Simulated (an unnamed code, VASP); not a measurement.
**YRh in VASP and in the unnamed code**

```
CELL_PARAMETERS angstrom
3.35122 0.00000 0.00000
0.00000 3.35122 0.00000
0.00000 0.00000 3.35122
ATOMIC_POSITIONS crystal
Y 0.50000 0.50000 0.50000
Rh 0.00000 0.00000 0.00000
```

Alike in both runs: task single point; functional LDA; k mesh 12 × 12 × 12; occupations fermi-dirac, width 0.05 eV; no spin polarisation.

|  | VASP | unnamed code |
| --- | --- | --- |
| version | VASP 6.6.1 | unnamed code |
| potentials or method | VASP PAW LDA potentials, release 64 (Y_sv, Rh_pv), cutoff 520 eV | all-electron LAPW, scalar-relativistic |

|  | VASP | unnamed code | unnamed code less VASP |
| --- | --- | --- | --- |
| pressure (GPa) | 0.1 | 0.0 | -0.11 |

LDA's correlation is that of Perdew and Zunger in VASP and of Perdew and Wang (1992) in the unnamed code. The unnamed code ran all-electron here, and VASP with PAW potentials.

Cost of the runs:

|  | VASP | unnamed code |
| --- | --- | --- |
| wall time | not given | 33 s |
| run on | 1 core | 1 thread |
| processor | Intel Xeon Platinum 8259CL (Skylake/Cascade Lake) | Arm Neoverse V2 |
| launch command | `mpirun -np 1 vasp_std > vasp.out` | `dft run input.yaml --threads 1 --pin off --max-ram 2048MiB --backend cpu --events-out ev --progress --plain --runs-dir out` |

Each time is that of a single run on a shared host, so it is rough. A run may also have computed things that aren't shown. The unnamed code was a development build. These times show the scale of the cost.
